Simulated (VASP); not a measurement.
Write the native input for VASP 6.6.1 that does the following.

- Task: single point
- Functional: PBEsol
- Potentials or basis: VASP PAW PBE potentials, release 64 (Cr_pv)
- Cutoff: 520 eV
- k mesh: 18 × 18 × 10
- Occupations: gaussian, width 0.1 eV
- Spin: no spin polarisation
- Dipole correction: no
- Further INCAR settings: ALGO = Normal; EDIFF = 1e-07; NBANDS = 19

The structure of Cr lies in POSCAR:

```
Cr
1.0
    2.4776743161      0.0000000000      0.0000000000
   -1.2388371581      2.1457289000      0.0000000000
    0.0000000000      0.0000000000      4.4494007062
Cr
2
Direct
    0.3333333333      0.6666666667      0.2500000000
    0.6666666667      0.3333333333      0.7500000000
```

This isn't the form of Cr at room conditions, which is bcc.

The input as run:

INCAR

```
ALGO = Normal ; EDIFF = 1E-7
ENCUT = 520 ; GGA = PS
ISIF = 2 ; ISMEAR = 0
LASPH = True ; LCHARG = False
LREAL = False ; LWAVE = False
NBANDS = 19 ; NELM = 60
PREC = Accurate ; SIGMA = 0.1
```

KPOINTS

```
k-points
0
Gamma
  18 18 10
```

Potentials or basis: VASP PAW PBE potentials, release 64 (Cr_pv).

Command:

```bash
$ cat potpaw_PBE.64/Cr_pv/POTCAR > POTCAR
$ mpirun -np 1 vasp_std > vasp.out
```

Results of the run:

```
Pressure               : -7.6 GPa
Band gap on the k mesh : zero (bands 12 and 13 overlap by 1.28 eV)
```

Caveat: the cell stands under tension; the PAW data sets were made with another functional, which shifts forces and pressure a little; the run has no spin polarisation.

It took 2.3 min on 1 thread of Intel Xeon 8259CL, on a shared host, peak memory 0.2 GiB.
